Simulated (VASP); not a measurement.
# V2O3 (R-3c) in VASP: single point with PBE

Aim: the single point of V2O3 with PBE.

Program: VASP 6.6.1. These are calculated values, not measurements. Logs are shortened: lines on timing, memory, paths and dates and some standing lists are left out, and cuts for length are marked.

## 1. The cell of the first run

Symmetry: R-3c, No. 167, trigonal system. Conventional cell: a = 4.852 Å, b = 4.852 Å, c = 14.312 Å, α = 90.00°, β = 90.00°, γ = 120.00°. V (site symmetry 3) has 6 O at 1.97 to 2.04 Å and 1 V at 2.58 Å within 2.6 Å. Within 2.6 Å of O (site symmetry 2) lie 4 V at 1.97 to 2.04 Å.

## 2. Single point, PBE, collinear spin, antiferromagnetic start

The input, INCAR:

```
PREC = Accurate ; ENCUT = 600
EDIFF = 1E-6 ; ISMEAR = 0
SIGMA = 0.05 ; LREAL = False
LASPH = True ; NELM = 200
ALGO = Normal ; ISIF = 2
LWAVE = False ; LCHARG = True
ISPIN = 2 ; MAGMOM = 2 -2 -2 2 0 0 0 0 0 0
LORBIT = 11 ; LMAXMIX = 4
GGA = PE ; LELF = True
LVHAR = True ; NBANDS = 59
GGA_COMPAT = False
```

The input, KPOINTS:

```
Automatic mesh
0
Gamma
  6 6 6
```

The input, POSCAR:

```
V2O3
1.0
    2.4259268176      1.4006095012      4.7705934133
   -2.4259268176      1.4006095012      4.7705934133
    0.0000000000     -2.8012190023      4.7705934133
V O
4 6
Direct
    0.3402853333      0.3402853333      0.3402853333
    0.1597146667      0.1597146667      0.1597146667
    0.6597146667      0.6597146667      0.6597146667
    0.8402853333      0.8402853333      0.8402853333
    0.5744492793      0.9255507207      0.2500000000
    0.2500000000      0.5744492793      0.9255507207
    0.9255507207      0.2500000000      0.5744492793
    0.4255507207      0.0744492793      0.7500000000
    0.7500000000      0.4255507207      0.0744492793
    0.0744492793      0.7500000000      0.4255507207
```

Potentials or basis: VASP PAW PBE potentials, release 64 (V_sv, O).

Command:

```sh
$ cat potpaw_PBE.64/V_sv/POTCAR potpaw_PBE.64/O/POTCAR > POTCAR
$ mpirun -np 1 vasp_std > vasp.out
```

OUTCAR:

```text
PREC = Accurate
   ENCUT = 600
   EDIFF = 1E-6
   ISMEAR = 0
   LREAL = False
   LASPH = True
   NELM = 200
   ISIF = 2
   ISPIN = 2
   LORBIT = 11
   GGA = PE

 ion  position               nearest neighbor table
   1  0.340  0.340  0.340-   8 1.97   9 1.97  10 1.97   6 2.04   5 2.04   7 2.04   2 2.58   3 2.81
                             3 2.81   3 2.81
   2  0.160  0.160  0.160-   8 1.97  10 1.97   9 1.97   7 2.04   5 2.04   6 2.04   1 2.58   4 2.81
                             4 2.81   4 2.81
   3  0.660  0.660  0.660-   5 1.97   6 1.97   7 1.97   9 2.04   8 2.04  10 2.04   4 2.58   1 2.81
                             1 2.81   1 2.81
   4  0.840  0.840  0.840-   5 1.97   7 1.97   6 1.97  10 2.04   8 2.04   9 2.04   3 2.58   2 2.81
                             2 2.81   2 2.81
   5  0.574  0.926  0.250-   3 1.97   4 1.97   1 2.04   2 2.04
   6  0.250  0.574  0.926-   3 1.97   4 1.97   1 2.04   2 2.04
   7  0.926  0.250  0.574-   4 1.97   3 1.97   2 2.04   1 2.04
   8  0.426  0.074  0.750-   1 1.97   2 1.97   3 2.04   4 2.04
   9  0.750  0.426  0.074-   1 1.97   2 1.97   3 2.04   4 2.04
  10  0.074  0.750  0.426-   2 1.97   1 1.97   4 2.04   3 2.04

  LATTYP: Found a trigonal (rhomboedric) cell.
 ALAT       =     5.5322137896
 COS(alpha) =     0.6154193077

  Lattice vectors:

 A1 = (   2.4259268176,   1.4006095012,   4.7705934133)
 A2 = (  -2.4259268176,   1.4006095012,   4.7705934133)
 A3 = (   0.0000000000,  -2.8012190023,   4.7705934133)

Analysis of symmetry for initial positions (statically):
=====================================================================
 Subroutine PRICEL returns:
 Original cell was already a primitive cell.

 Routine SETGRP: Setting up the symmetry group for a
 trigonal (rhombohedral) supercell.

 Subroutine GETGRP returns: Found 12 space group operations
 (whereof  6 operations were pure point group operations)
 out of a pool of 12 trial point group operations.

The static configuration has the point symmetry S_6 .
 The point group associated with its full space group is D_3d.

Analysis of symmetry for dynamics (positions and initial velocities):
=====================================================================
 Subroutine PRICEL returns:
 Original cell was already a primitive cell.

 Routine SETGRP: Setting up the symmetry group for a
 trigonal (rhombohedral) supercell.

 Subroutine GETGRP returns: Found 12 space group operations
 (whereof  6 operations were pure point group operations)
 out of a pool of 12 trial point group operations.

The dynamic configuration has the point symmetry S_6 .
 The point group associated with its full space group is D_3d.

Analysis of structural, dynamic, and magnetic symmetry:
=====================================================================
 Subroutine PRICEL returns:
 Original cell was already a primitive cell.

 Routine SETGRP: Setting up the symmetry group for a
 trigonal (rhombohedral) supercell.

 Subroutine GETGRP returns: Found 12 space group operations
 (whereof  6 operations were pure point group operations)
 out of a pool of 12 trial point group operations.

The overall configuration has the point symmetry S_6 .
 The point group associated with its full space group is D_3d.

 Subroutine INISYM returns: Found 12 space group operations
 (whereof  6 operations are pure point group operations),
 and found     1 'primitive' translations

----------------------------------------------------------------------------------------

                                     Primitive cell

  volume of cell :      97.2565

  direct lattice vectors                    reciprocal lattice vectors
     2.425926818  1.400609501  4.770593413     0.206106794  0.118995813  0.069872509
    -2.425926818  1.400609501  4.770593413    -0.206106794  0.118995813  0.069872509
     0.000000000 -2.801219002  4.770593413     0.000000000 -0.237991627  0.069872509

  length of vectors
     5.532213790  5.532213790  5.532213790     0.248036654  0.248036654  0.248036654

  position of ions in fractional coordinates (direct lattice)
[... 86 lines left out ...]
   PREC   = accura    normal or accurate (medium, high low for compatibility)
   ISTART =      0    job   : 0-new  1-cont  2-samecut
   ICHARG =      2    charge: 1-file 2-atom 10-const
   ISPIN  =      2    spin polarized calculation?
   LNONCOLLINEAR =      F non collinear calculations
   LSORBIT =      F    spin-orbit coupling
   LASPH  =      T    aspherical Exc in radial PAW
   ENCUT  =  600.0 eV  44.10 Ry    6.64 a.u.  11.05 11.05 11.05*2*pi/ulx,y,z
   NELM   =    200;   NELMIN=  2; NELMDL= -5     # of ELM steps
   EDIFF  = 0.1E-05   stopping-criterion for ELM
   LREAL  =      F    real-space projection
   EDIFFG = 0.1E-04   stopping-criterion for IOM
   NSW    =      0    number of steps for IOM
   IBRION =     -1    ionic relax: 0-MD 1-quasi-New 2-CG
   NFREE  =      0    steps in history (QN), initial steepest desc. (CG)
   ISIF   =      2    stress and relaxation
   ISYM   =      2    0-nonsym 1-usesym 2-fastsym
   POTIM  = 0.5000    time-step for ionic-motion
   TEBEG  =    0.0;   TEEND  =   0.0 temperature during run
   PSTRESS=    0.0 pullay stress
   NELECT =      88.0000    total number of electrons
   NUPDOWN=      -1.0000    fix difference up-down
   EMIN   =  10.00;   EMAX   =-10.00  energy-range for DOS
   EFERMI =   0.00;   METHOD = LEGACY
   ISMEAR =     0;   SIGMA  =   0.05  broadening in eV -4-tet -1-fermi 0-gaus
   EFERMI_NEDOS =   21; number of points for ismear=-14 and -15
   IALGO  =     38    algorithm
   IMIX   =      4    mixing-type and parameters
     AMIX     =   0.40;   BMIX     =  1.00
     AMIX_MAG =   1.60;   BMIX_MAG =  1.00
  volume/ion in A,a.u.               =       9.73        65.63
  Fermi-wavevector in a.u.,A,eV,Ry     =   1.583420  2.992231 34.112803  2.507220
  Thomas-Fermi vector in A             =   2.683194
   LORBIT       =     11    0 simple, 1 ext, 2 COOP (PROOUT), +10 PAW based schemes
   GGA     = PE    functional components
   LHFCALC =     F    Hartree Fock is set to
   AEXX    =    0.0000 exact exchange contribution
   IVDW    =     0    specifies the selected vdW correction
   LEPSILON=     F    determine dielectric tensor
   LRPA    =     F    only Hartree local field effects (RPA)
 spin polarized calculation
 Gauss-broadening in eV      SIGMA  =   0.05
  energy-cutoff  :      600.00
  volume of cell :       97.26
 maximum number of plane-waves:      3262
 NGX is ok and might be reduce to    48

 number of electron      88.0000011 magnetization      -0.0000000

 number of electron      88.0000011 magnetization       0.0000000

 Free energy of the ion-electron system (eV)
  ---------------------------------------------------
  ext. energy  EPLUGINS =         0.00000000
  ---------------------------------------------------
  free energy    TOTEN  =       -88.45664644 eV

  energy without entropy =      -88.44771191  energy(sigma->0) =      -88.45217917

 E-fermi :   8.1078     XC(G=0): -12.1761

 val. band max:        8.0914103491   @ k =   0.0000   0.0000   0.0000
 cond. band min:       8.1146995105   @ k =   0.5000   0.0000   0.0000
 fundamental gap:      0.0232891614
 Fermi energy:         8.1078380393

 spin component 1

 k-point     1 :       0.0000    0.0000    0.0000
  band No.  band energies     occupation
      1     -57.4624      1.00000
      2     -57.4561      1.00000
      3     -56.1936      1.00000
      4     -56.1915      1.00000
      5     -31.4019      1.00000
      6     -31.4019      1.00000
[... 1405 lines left out ...]
     55      11.0277      0.00000
     56      11.2927      0.00000

 [... further k-points ...]

 spin component 2

 k-point     1 :       0.0000    0.0000    0.0000
  band No.  band energies     occupation
      1     -57.4624      1.00000
      2     -57.4561      1.00000
      3     -56.1936      1.00000
      4     -56.1915      1.00000
      5     -31.4019      1.00000
      6     -31.4019      1.00000
[... 1405 lines left out ...]
     55      11.0277      0.00000
     56      11.2927      0.00000

 [... further k-points ...]

 [bands above 56 left out]

------------------------ aborting loop because EDIFF is reached ----------------------------------------

  FORCE on cell =-STRESS in cart. coord.  units (eV):
  Direction    XX          YY          ZZ          XY          YZ          ZX
  --------------------------------------------------------------------------------------
  -------------------------------------------------------------------------------------
  Total        1.5278567      1.5278567      0.4574677      0.0000000      0.0000000      0.0000000
  in kB       25.1695112     25.1695112      7.5362027      0.0000000      0.0000000      0.0000000
  external PRESSURE =      19.2917417 kB  Pullay stress =       0.0000000 kB

 VOLUME and BASIS-vectors are now :
 -----------------------------------------------------------------------------
  energy-cutoff  :      600.00
  volume of cell :       97.26
      direct lattice vectors                 reciprocal lattice vectors
     2.425926818  1.400609501  4.770593413     0.206106794  0.118995813  0.069872509
    -2.425926818  1.400609501  4.770593413    -0.206106794  0.118995813  0.069872509
     0.000000000 -2.801219002  4.770593413     0.000000000 -0.237991627  0.069872509

 POSITION                                       TOTAL-FORCE (eV/Angst)
 -----------------------------------------------------------------------------------
      0.00000      0.00000      4.87009         0.000000      0.000000      0.305355
      0.00000      0.00000      2.28580         0.000000     -0.000000     -0.305355
      0.00000      0.00000      9.44169         0.000000     -0.000000     -0.305355
      0.00000      0.00000     12.02598         0.000000      0.000000      0.305355
     -0.85175      1.40061      8.34854        -0.093253      0.000000      0.000000
     -0.78709     -1.43794      8.34854         0.046627     -0.080760     -0.000000
      1.63884      0.03733      8.34854         0.046627      0.080760     -0.000000
      0.85175     -1.40061      5.96324         0.093253      0.000000     -0.000000
      0.78709      1.43794      5.96324        -0.046627      0.080760     -0.000000
     -1.63884     -0.03733      5.96324        -0.046627     -0.080760     -0.000000
 -----------------------------------------------------------------------------------
    total drift:                                0.000000     -0.000000      0.000000

  FREE ENERGIE OF THE ION-ELECTRON SYSTEM (eV)
  ---------------------------------------------------
  free  energy   TOTEN  =       -88.4566464397 eV

  energy  without entropy=      -88.4477119092  energy(sigma->0) =      -88.45217917

 total charge

# of ion       s       p       d       tot
------------------------------------------
    1        2.238   6.262   3.047  11.546
    2        2.238   6.262   3.047  11.546
    3        2.238   6.262   3.047  11.546
    4        2.238   6.262   3.047  11.546
    5        1.557   3.501   0.000   5.058
    6        1.557   3.501   0.000   5.058
    7        1.557   3.501   0.000   5.058
    8        1.557   3.501   0.000   5.058
    9        1.557   3.501   0.000   5.058
   10        1.557   3.501   0.000   5.058
--------------------------------------------------
tot         18.294  46.049  12.187  76.530

 magnetization (x)

# of ion       s       p       d       tot
------------------------------------------
    1        0.011   0.011   1.210   1.232
    2       -0.011  -0.011  -1.210  -1.232
    3       -0.011  -0.011  -1.210  -1.232
    4        0.011   0.011   1.210   1.232
    5        0.000   0.000   0.000   0.000
    6        0.000   0.000   0.000   0.000
    7        0.000   0.000   0.000   0.000
    8        0.000   0.000   0.000   0.000
    9        0.000   0.000   0.000   0.000
   10        0.000   0.000   0.000   0.000
--------------------------------------------------
tot          0.000   0.000   0.000   0.000
```

Run time: 6.9 min. Hardware: 1 thread of Intel Xeon 6975P-C (Granite Rapids), shared host; peak memory 0.59 GiB.

What came out:

| Quantity | Value |
| --- | --- |
| Free energy | -88.4566 eV |
| Pressure | 1.9 GPa |
| Largest force | 0.305 eV/Å |
| Band gap on the k mesh | zero (filled and empty bands overlap) |
| Net moment | 0.00 μB per cell |
| Site moments | V +1.23, -1.23 (each value once); O +0.00 μB |
| Valence electrons inside the program's atomic spheres | V 11.55; O 5.06 |

Forces in eV/Å, atoms in the order of the input:
```
V    0.000  0.000  0.305
V    0.000  0.000 -0.305
V    0.000  0.000 -0.305
V    0.000  0.000  0.305
O   -0.093  0.000  0.000
O    0.047 -0.081  0.000
O    0.047  0.081  0.000
O    0.093  0.000  0.000
O   -0.047  0.081  0.000
O   -0.047 -0.081  0.000
```

Stress tensor (GPa, compression positive):
```
2.52 0.00 0.00
0.00 2.52 0.00
0.00 0.00 0.75
```

Caveat: semilocal functionals often make such compounds metallic where correlation or magnetic order opens a gap, which also shifts bond lengths.

The gap in the log of VASP goes by the Fermi energy; the results here count the filled bands.